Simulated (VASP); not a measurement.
Set up this calculation in VASP 6.6.1, as the native input.

```
Task                   : electric field gradients
Functional             : r2SCAN
Potentials or basis    : VASP PAW PBE potentials, release 64 (P)
Cutoff                 : 440 eV
k mesh                 : 16 × 16 × 16
Occupations            : fermi-dirac, width 0.03 eV
Spin                   : no spin polarisation
Dipole correction      : no
Further INCAR settings : ALGO = Normal; EDIFF = 1e-08; NBANDS = 8
```

P:

```
P
1.0
    -1.52759    1.52759    1.52759
     1.52759   -1.52759    1.52759
     1.52759    1.52759   -1.52759
P
1
Direct
  0.00000 0.00000 0.00000
```

This isn't the form of P at room conditions, which is orthorhombic.

These files were run (other wordings do the same):

POSCAR

```
P
1.0
   -1.5275947217      1.5275947217      1.5275947217
    1.5275947217     -1.5275947217      1.5275947217
    1.5275947217      1.5275947217     -1.5275947217
P
1
Direct
    0.0000000000      0.0000000000      0.0000000000
```

INCAR.step1

```
SYSTEM = P
PREC     = Accurate       ! precision mode
ENCUT    = 440            ! plane-wave cutoff, eV
ISMEAR   = -1             ! smearing method
SIGMA    = 0.03           ! smearing width, eV
LREAL    = .False.        ! projectors in reciprocal space
LASPH    = .True.         ! aspherical terms in the spheres
NELM     = 120            ! most SCF steps
NBANDS   = 8              ! bands
GGA      = PE             ! functional
ALGO     = Normal         ! electronic algorithm
EDIFF    = 1E-5           ! SCF threshold, eV
LWAVE    = .True.         ! write WAVECAR
LCHARG   = .False.        ! write CHGCAR
GGA_COMPAT= .False.
```

INCAR.step2

```
SYSTEM = P
PREC     = Accurate       ! precision mode
ENCUT    = 440            ! plane-wave cutoff, eV
EDIFF    = 1E-8           ! SCF threshold, eV
ISMEAR   = -1             ! smearing method
SIGMA    = 0.03           ! smearing width, eV
LREAL    = .False.        ! projectors in reciprocal space
LASPH    = .True.         ! aspherical terms in the spheres
NELM     = 120            ! most SCF steps
ALGO     = Normal         ! electronic algorithm
ISIF     = 2              ! what is computed and relaxed
LWAVE    = .False.        ! write WAVECAR
LCHARG   = .False.        ! write CHGCAR
METAGGA  = R2SCAN         ! meta-GGA
LMIXTAU  = .True.       
LEFG     = .True.       
NBANDS   = 8              ! bands
ISTART   = 1            
GGA_COMPAT= .False.
```

KPOINTS

```
Automatic mesh
0
Gamma
  16 16 16
  0 0 0
```

Potentials or basis: VASP PAW PBE potentials, release 64 (P).

Run with:

```sh
$ cat potpaw_PBE.64/P/POTCAR > POTCAR
$ cp INCAR.step1 INCAR
$ mpirun -np 1 vasp_std > vasp.out
$ cp INCAR.step2 INCAR
$ mpirun -np 1 vasp_std > vasp.out
```

It gave:

- Pressure: 0.3 GPa
- Band gap on the k mesh: zero (an odd number of electrons rules out a gap without spin polarisation)
- Largest electric field gradient by atom: under 0.05 V/Å² on every atom

Caveat: the PAW data sets were made with another functional, which shifts forces and pressure a little; an odd number of electrons without spin polarisation forces a metal; a magnetic or distorted state may lie lower.

It took 64 s on 1 thread of Intel Xeon 8481C (shared host), peak memory 0.12 GiB.
